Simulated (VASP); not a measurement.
# Al: single point with PBE

System: Al, a slab with vacuum.

```
Al
1.0
     5.71430    0.00000    0.00000
     0.00000    5.71430    0.00000
     0.00000    0.00000   22.17502
Al
12
Direct
  0.25000 0.25000 0.18038
  0.25000 0.75000 0.18038
  0.75000 0.25000 0.18038
  0.75000 0.75000 0.18038
  0.00000 0.00000 0.27441
  0.00000 0.50000 0.27441
  0.50000 0.00000 0.27441
  0.50000 0.50000 0.27441
  0.25000 0.25000 0.36866
  0.25000 0.75000 0.36866
  0.75000 0.25000 0.36866
  0.75000 0.75000 0.36866
```

```json
{
 "Program": "VASP 6.6.1",
 "Task": "single point",
 "Functional": "PBE",
 "Potentials or basis": "VASP PAW PBE potentials, release 64 (Al)",
 "Cutoff": "400 eV",
 "k mesh": "5 × 5 × 1",
 "Occupations": "gaussian, width 0.1 eV",
 "Spin": "no spin polarisation"
}
```

```json
{
  "Largest force": "0.031 eV/Å",
  "Band gap on the k mesh": "zero (bands 18 and 19 overlap by 0.51 eV)"
}
```

Forces on the atoms (eV/Å):
```
Al   0.000  0.000  0.020
Al   0.000  0.000  0.020
Al   0.000  0.000  0.020
Al   0.000  0.000  0.020
Al   0.000  0.000  0.011
Al   0.000  0.000  0.011
Al   0.000  0.000  0.011
Al   0.000  0.000  0.011
Al   0.000  0.000 -0.031
Al   0.000  0.000 -0.031
Al   0.000  0.000 -0.031
Al   0.000  0.000 -0.031
```

Levels at points of the mesh, in eV from the Fermi level:
| k point | band 14 | band 15 | band 16 | band 17 | band 18 | band 19 | band 20 | band 21 | band 22 | band 23 |
| --- | --- | --- | --- | --- | --- | --- | --- | --- | --- | --- |
| (0.00, 0.00, 0.00) | -1.75 | -0.75 | -0.75 | -0.67 | -0.32 | 0.03 | 0.03 | 0.06 | 0.06 | 1.53 |

Run time: 3.1 min on 1 thread of Intel Xeon 8481C, on a shared host, peak memory 0.51 GiB.
